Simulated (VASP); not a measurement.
# SrTiO3 (P4mm) in VASP: a series of runs

Runs on SrTiO3. Level: PBE. Tasks: single point.

All numbers are computed with VASP 6.6.1; they aren't measurements. Logs are shortened: lines on timing, memory, paths and dates and some standing lists are left out, and cuts for length are marked.

**1. The cell of the first run**

It takes space group P4mm (No. 99, tetragonal). The conventional cell has a = 3.936 Å, b = 3.936 Å, c = 3.936 Å, α = 90.00°, β = 90.00°, γ = 90.00°. Sr (site symmetry 4mm) has 12 O at 2.67 to 2.90 Å and 8 Ti at 3.22 to 3.63 Å within 3.7 Å. Ti (site symmetry 4mm) has 6 O at 1.73 to 2.21 Å within 2.3 Å. O (site symmetry 4mm) has 2 Ti at 1.73 to 2.21 Å within 2.3 Å. O (site symmetry 2mm) has 2 Ti at 1.98 Å and 4 Sr at 2.67 to 2.90 Å and 8 O at 2.75 to 2.82 Å within 3.0 Å.

**2. Single point, PBE (atoms displaced along several vibrational modes)**

Input file INCAR:

```
SYSTEM = SrTiO3
ALGO = Normal
EDIFF = 1E-6
ENCUT = 520
GGA = PE
ISIF = 2
ISMEAR = 0
LASPH = .TRUE.
LCHARG = .TRUE.
LELF = .TRUE.
LREAL = .FALSE.
LVHAR = .TRUE.
LWAVE = .FALSE.
NBANDS = 28
NELM = 60
PREC = Accurate
SIGMA = 0.05
```

Input file KPOINTS:

```
k-points
0
G
  8 8 8
  0 0 0
```

Input file POSCAR:

```
SrTiO3
1.0
    3.9364094381      0.0000000000      0.0000000000
    0.0000000000      3.9364094381      0.0000000000
    0.0000000000      0.0000000000      3.9364094381
Sr Ti O
1 1 3
Direct
   -0.0332375271      0.0000000000      0.0000000000
    0.5568055641      0.5000000000      0.5000000000
   -0.0042637416      0.5000000000      0.5000000000
    0.5081685038      0.0000000000      0.5000000000
    0.5081685038      0.5000000000      0.0000000000
```

Potentials or basis: VASP PAW PBE potentials, release 64 (Sr_sv, Ti_sv, O).

Command:

```sh
$ cat potpaw_PBE.64/Sr_sv/POTCAR potpaw_PBE.64/Ti_sv/POTCAR potpaw_PBE.64/O/POTCAR > POTCAR
$ mpirun -np 1 vasp_std > vasp.out
```

OUTCAR:

```text
SYSTEM = SrTiO3
   EDIFF = 1E-6
   ENCUT = 520
   GGA = PE
   ISIF = 2
   ISMEAR = 0
   LASPH = .TRUE.
   LREAL = .FALSE.
   NELM = 60
   PREC = Accurate

 ion  position               nearest neighbor table
   1  0.967  0.000  0.000-   4 2.67   5 2.67   4 2.67   5 2.67   3 2.79   3 2.79   3 2.79   3 2.79
                             4 2.90   5 2.90   4 2.90   5 2.90   2 3.22   2 3.22   2 3.22   2 3.22
   2  0.557  0.500  0.500-   3 1.73   4 1.98   5 1.98   5 1.98   4 1.98   3 2.21   1 3.22   1 3.22
                             1 3.22   1 3.22   1 3.63   1 3.63   1 3.63   1 3.63
   3  0.996  0.500  0.500-   2 1.73   2 2.21   1 2.79   1 2.79   1 2.79   1 2.79
   4  0.508  0.000  0.500-   2 1.98   2 1.98   1 2.67   1 2.67   1 2.90   1 2.90
   5  0.508  0.500  0.000-   2 1.98   2 1.98   1 2.67   1 2.67   1 2.90   1 2.90

  LATTYP: Found a simple cubic cell.
 ALAT       =     3.9364094381

  Lattice vectors:

 A1 = (   3.9364094381,   0.0000000000,   0.0000000000)
 A2 = (   0.0000000000,   3.9364094381,   0.0000000000)
 A3 = (   0.0000000000,   0.0000000000,   3.9364094381)

Analysis of symmetry for initial positions (statically):
=====================================================================
 Subroutine PRICEL returns:
 Original cell was already a primitive cell.

 Routine SETGRP: Setting up the symmetry group for a
 simple cubic supercell.

 Subroutine GETGRP returns: Found  8 space group operations
 (whereof  8 operations were pure point group operations)
 out of a pool of 48 trial point group operations.

The static configuration has the point symmetry C_4v.

Analysis of symmetry for dynamics (positions and initial velocities):
=====================================================================
 Subroutine PRICEL returns:
 Original cell was already a primitive cell.

 Routine SETGRP: Setting up the symmetry group for a
 simple cubic supercell.

 Subroutine GETGRP returns: Found  8 space group operations
 (whereof  8 operations were pure point group operations)
 out of a pool of 48 trial point group operations.

The dynamic configuration has the point symmetry C_4v.

 Subroutine INISYM returns: Found  8 space group operations
 (whereof  8 operations are pure point group operations),
 and found     1 'primitive' translations

----------------------------------------------------------------------------------------

                                     Primitive cell

  volume of cell :      60.9959

  direct lattice vectors                    reciprocal lattice vectors
     3.936409438  0.000000000  0.000000000     0.254038615  0.000000000  0.000000000
     0.000000000  3.936409438  0.000000000     0.000000000  0.254038615  0.000000000
     0.000000000  0.000000000  3.936409438     0.000000000  0.000000000  0.254038615

  length of vectors
     3.936409438  3.936409438  3.936409438     0.254038615  0.254038615  0.254038615

  position of ions in fractional coordinates (direct lattice)
     0.966762473  0.000000000  0.000000000
     0.556805564  0.500000000  0.500000000
     0.995736258  0.500000000  0.500000000
     0.508168504  0.000000000  0.500000000
     0.508168504  0.500000000  0.000000000

  ion indices of the primitive-cell ions
   primitive index   ion index
                 1           1
                 2           2
                 3           3
                 4           4
                 5           5

----------------------------------------------------------------------------------------

 KPOINTS: k-points

Automatic generation of k-mesh.
 Grid dimensions read from file:
 generate k-points for:    8    8    8

 Generating k-lattice:

  Cartesian coordinates                     Fractional coordinates (reciprocal lattice)
     0.031754827  0.000000000  0.000000000     0.125000000  0.000000000  0.000000000
     0.000000000  0.031754827  0.000000000     0.000000000  0.125000000  0.000000000
     0.000000000  0.000000000  0.031754827     0.000000000  0.000000000  0.125000000

  Length of vectors
     0.031754827  0.031754827  0.031754827

  Shift w.r.t. Gamma in fractional coordinates (k-lattice)
     0.000000000  0.000000000  0.000000000

 Subroutine IBZKPT returns following result:
 ===========================================

 Found     75 irreducible k-points:

 Following reciprocal coordinates:
            Coordinates               Weight
  0.000000  0.000000  0.000000      1.000000
  0.125000  0.000000  0.000000      2.000000
  0.000000  0.125000  0.000000      4.000000
  0.250000  0.000000  0.000000      2.000000
  0.000000  0.250000  0.000000      4.000000
  0.375000  0.000000  0.000000      2.000000
[... 16 lines left out ...]
  0.375000  0.250000  0.000000      8.000000
  0.000000  0.375000  0.250000      8.000000
 [... further k-points ...]
   k-points           NKPTS =     75   k-points in BZ     NKDIM =     75   number of bands    NBANDS=     28
   number of dos      NEDOS =    301   number of ions     NIONS =      5
   total plane-waves  NPLWV =  27000
   dimension x,y,z NGX =    30 NGY =   30 NGZ =   30
   dimension x,y,z NGXF=    60 NGYF=   60 NGZF=   60
   ions per type =               1   1   3
   NGX,Y,Z   is equivalent  to a cutoff of  12.67, 12.67, 12.67 a.u.
   NGXF,Y,Z  is equivalent  to a cutoff of  25.34, 25.34, 25.34 a.u.
 SYSTEM =  SrTiO3
   PREC   = accura    normal or accurate (medium, high low for compatibility)
   ISTART =      0    job   : 0-new  1-cont  2-samecut
   ICHARG =      2    charge: 1-file 2-atom 10-const
   ISPIN  =      1    spin polarized calculation?
   LNONCOLLINEAR =      F non collinear calculations
   LSORBIT =      F    spin-orbit coupling
   LASPH  =      T    aspherical Exc in radial PAW
   ENCUT  =  520.0 eV  38.22 Ry    6.18 a.u.   7.32  7.32  7.32*2*pi/ulx,y,z
   NELM   =     60;   NELMIN=  2; NELMDL= -5     # of ELM steps
   EDIFF  = 0.1E-05   stopping-criterion for ELM
   LREAL  =      F    real-space projection
   EDIFFG = 0.1E-04   stopping-criterion for IOM
   NSW    =      0    number of steps for IOM
   IBRION =     -1    ionic relax: 0-MD 1-quasi-New 2-CG
   NFREE  =      0    steps in history (QN), initial steepest desc. (CG)
   ISIF   =      2    stress and relaxation
   ISYM   =      2    0-nonsym 1-usesym 2-fastsym
   POTIM  = 0.5000    time-step for ionic-motion
   TEBEG  =    0.0;   TEEND  =   0.0 temperature during run
   PSTRESS=    0.0 pullay stress
   NELECT =      40.0000    total number of electrons
   NUPDOWN=      -1.0000    fix difference up-down
   EMIN   =  10.00;   EMAX   =-10.00  energy-range for DOS
   EFERMI =   0.00;   METHOD = LEGACY
   ISMEAR =     0;   SIGMA  =   0.05  broadening in eV -4-tet -1-fermi 0-gaus
   EFERMI_NEDOS =   21; number of points for ismear=-14 and -15
   IALGO  =     38    algorithm
   IMIX   =      4    mixing-type and parameters
     AMIX     =   0.40;   BMIX     =  1.00
     AMIX_MAG =   1.60;   BMIX_MAG =  1.00
  volume/ion in A,a.u.               =      12.20        82.32
  Fermi-wavevector in a.u.,A,eV,Ry     =   1.422311  2.687778 27.524158  2.022969
  Thomas-Fermi vector in A             =   2.543028
   LORBIT       =      0    0 simple, 1 ext, 2 COOP (PROOUT), +10 PAW based schemes
   GGA     = PE    functional components
   LHFCALC =     F    Hartree Fock is set to
   AEXX    =    0.0000 exact exchange contribution
   IVDW    =     0    specifies the selected vdW correction
   LEPSILON=     F    determine dielectric tensor
   LRPA    =     F    only Hartree local field effects (RPA)
 non-spin polarized calculation
 Gauss-broadening in eV      SIGMA  =   0.05
  energy-cutoff  :      520.00
  volume of cell :       61.00
 maximum number of plane-waves:      1671
 NGX is ok and might be reduce to    30

 number of electron      39.9999997 magnetization

 Free energy of the ion-electron system (eV)
  ---------------------------------------------------
  ext. energy  EPLUGINS =         0.00000000
  ---------------------------------------------------
  free energy    TOTEN  =       -39.82896889 eV

  energy without entropy =      -39.82896889  energy(sigma->0) =      -39.82896889

 E-fermi :   4.3181     XC(G=0): -11.1113

 val. band max:        4.0443161317   @ k =   0.5000   0.5000   0.5000
 cond. band min:       5.9271872204   @ k =   0.0000   0.0000   0.0000
 fundamental gap:      1.8828710887
 Fermi energy:         4.3181063932

 k-point     1 :       0.0000    0.0000    0.0000
  band No.  band energies     occupation
      1     -52.2858      2.00000
      2     -28.9600      2.00000
      3     -28.7054      2.00000
      4     -28.5147      2.00000
      5     -28.5147      2.00000
      6     -13.4161      2.00000
[... 20 lines left out ...]
     27       9.4010      0.00000
     28       9.9416      0.00000

 k-point     2 :       0.1250    0.0000    0.0000
  band No.  band energies     occupation
      1     -52.2856      2.00000
      2     -28.9635      2.00000
      3     -28.7086      2.00000
      4     -28.5143      2.00000
      5     -28.5143      2.00000
      6     -13.3921      2.00000
[... 20 lines left out ...]
     27       9.6627      0.00000
     28      10.3660      0.00000

 k-point     3 :       0.0000    0.1250    0.0000
  band No.  band energies     occupation
      1     -52.2856      2.00000
      2     -28.9600      2.00000
      3     -28.7076      2.00000
      4     -28.5185      2.00000
      5     -28.5143      2.00000
      6     -13.4385      2.00000
[... 20 lines left out ...]
     27       9.6266      0.00000
     28      10.2827      0.00000

 k-point     4 :       0.2500    0.0000    0.0000
  band No.  band energies     occupation
      1     -52.2851      2.00000
      2     -28.9732      2.00000
      3     -28.7149      2.00000
      4     -28.5133      2.00000
      5     -28.5133      2.00000
      6     -13.3953      2.00000
[... 578 lines left out ...]
     27      11.0638      0.00000
     28      11.6659      0.00000

 k-point    23 :       0.3750    0.2500    0.0000
  band No.  band energies     occupation
      1     -52.2839      2.00000
      2     -28.9592      2.00000
      3     -28.7443      2.00000
      4     -28.5353      2.00000
      5     -28.5110      2.00000
      6     -13.2247      2.00000
[... 20 lines left out ...]
     27      11.7947      0.00000
     28      12.3641      0.00000

 k-point    24 :       0.0000    0.3750    0.2500
  band No.  band energies     occupation
      1     -52.2839      2.00000
      2     -28.9407      2.00000
      3     -28.7150      2.00000
      4     -28.5550      2.00000
      5     -28.5380      2.00000
      6     -13.3996      2.00000
[... 20 lines left out ...]
     27      11.7799      0.00000
     28      12.0247      0.00000

 [... further k-points ...]

------------------------ aborting loop because EDIFF is reached ----------------------------------------

  FORCE on cell =-STRESS in cart. coord.  units (eV):
  Direction    XX          YY          ZZ          XY          YZ          ZX
  --------------------------------------------------------------------------------------
  -------------------------------------------------------------------------------------
  Total        4.5111234      1.1450648      1.1450648      0.0000000      0.0000000      0.0000000
  in kB      118.4934906     30.0773704     30.0773704      0.0000000      0.0000000      0.0000000
  external PRESSURE =      59.5494104 kB  Pullay stress =       0.0000000 kB

 VOLUME and BASIS-vectors are now :
 -----------------------------------------------------------------------------
  energy-cutoff  :      520.00
  volume of cell :       61.00
      direct lattice vectors                 reciprocal lattice vectors
     3.936409438  0.000000000  0.000000000     0.254038615  0.000000000  0.000000000
     0.000000000  3.936409438  0.000000000     0.000000000  0.254038615  0.000000000
     0.000000000  0.000000000  3.936409438     0.000000000  0.000000000  0.254038615

 POSITION                                       TOTAL-FORCE (eV/Angst)
 -----------------------------------------------------------------------------------
      3.80557      0.00000      0.00000         1.023080     -0.000000     -0.000000
      2.19181      1.96820      1.96820        -2.817814     -0.000000      0.000000
      3.91963      1.96820      1.96820         1.799916      0.000000     -0.000000
      2.00036      0.00000      1.96820        -0.002591     -0.000000     -0.000000
      2.00036      1.96820      0.00000        -0.002591      0.000000     -0.000000
 -----------------------------------------------------------------------------------
    total drift:                                0.000068      0.000000     -0.000000

  FREE ENERGIE OF THE ION-ELECTRON SYSTEM (eV)
  ---------------------------------------------------
  free  energy   TOTEN  =       -39.8289688874 eV

  energy  without entropy=      -39.8289688874  energy(sigma->0) =      -39.82896889
```

Run time: 2.2 min. Hardware: 1 thread of Intel Xeon Platinum 8488C (Sapphire Rapids), shared host; peak memory 0.26 GiB.

What came out:

```yaml
Free_energy: -39.8290 eV
Pressure: 6.0 GPa
Largest_force: 2.818 eV/Å
Band_gap_on_the_k_mesh: 1.88 eV (least direct gap 2.50 eV)
```

Forces on the atoms (eV/Å):
```
Sr   1.023  0.000  0.000
Ti  -2.818  0.000  0.000
O    1.800  0.000  0.000
O   -0.003  0.000  0.000
O   -0.003  0.000  0.000
```

Caveat: the cell differs from its parent crystal (atoms displaced along several vibrational modes); the stress differs along the axes, from 3 to 12 GPa; forces of over 1 eV/Å act on the atoms, so gaps and moduli don't describe the material at rest. A k mesh can miss the band edges.

**3. Single point, PBE (atoms displaced along several vibrational modes)**

Input file INCAR:

```
ALGO = Normal
EDIFF = 1E-7
ENCUT = 520
GGA = PE
ISIF = 2
ISMEAR = 0
LASPH = T
LCHARG = T
LELF = T
LREAL = F
LVHAR = T
LWAVE = F
NBANDS = 28
NELM = 100
PREC = Accurate
SIGMA = 0.05
```

Input file KPOINTS:

```
k-points
0
Gamma
  8 8 8
```

Input file POSCAR:

```
SrTiO3
1.0
    3.9364094381      0.0000000000      0.0000000000
    0.0000000000      3.9364094381      0.0000000000
    0.0000000000      0.0000000000      3.9364094381
Sr Ti O
1 1 3
Direct
    0.0513797989      0.0000000000      0.0000000000
    0.4576041176      0.5000000000      0.5000000000
   -0.0447162724      0.5000000000      0.5000000000
    0.4450866105      0.0000000000      0.5000000000
    0.4450866105      0.5000000000      0.0000000000
```

Potentials or basis: VASP PAW PBE potentials, release 64 (Sr_sv, Ti_sv, O).

Command:

```sh
$ cat potpaw_PBE.64/Sr_sv/POTCAR potpaw_PBE.64/Ti_sv/POTCAR potpaw_PBE.64/O/POTCAR > POTCAR
$ mpirun -np 1 vasp_std > vasp.out
```

Wall time 2.2 min (1 thread of Intel Xeon Platinum 8488C (Sapphire Rapids), shared host); peak memory 0.26 GiB.

Results (log left out):

* Free energy: -39.8312 eV
* Pressure: 4.4 GPa
* Largest force: 1.604 eV/Å
* Band gap on the k mesh: 1.71 eV (least direct gap 2.10 eV)

Forces on the atoms (eV/Å):
```
Sr  -1.604  0.000  0.000
Ti   1.048  0.000  0.000
O   -0.037  0.000  0.000
O    0.296  0.000  0.000
O    0.296  0.000  0.000
```

Stress tensor (GPa, compression positive):
```
3.95 0.00 0.00
0.00 4.57 0.00
0.00 0.00 4.57
```

Levels at points of the mesh, in eV from the valence-band top:
| k point | band 18 | band 19 | band 20 | band 21 | band 22 | band 23 |
| --- | --- | --- | --- | --- | --- | --- |
| (0.00, 0.00, 0.00) | -0.42 | -0.42 | -0.39 | 1.71 | 1.90 | 1.90 |
| (0.50, 0.00, 0.00) | -1.99 | -0.83 | -0.83 | 1.85 | 3.67 | 3.67 |
| (0.00, 0.50, 0.00) | -1.56 | -0.70 | -0.69 | 1.97 | 3.55 | 3.60 |
| (0.50, 0.50, 0.00) | -1.63 | -1.51 | 0.00 | 3.57 | 3.69 | 4.12 |
| (0.00, 0.50, 0.50) | -1.46 | -1.46 | -0.38 | 3.63 | 3.63 | 4.07 |
| (0.50, 0.50, 0.50) | -0.30 | -0.01 | -0.01 | 4.26 | 4.28 | 4.28 |

Caveat: the cell differs from its parent crystal (atoms displaced along several vibrational modes); the cell stands under pressure; forces of over 1 eV/Å act on the atoms, so gaps and moduli don't describe the material at rest. A k mesh can miss the band edges.
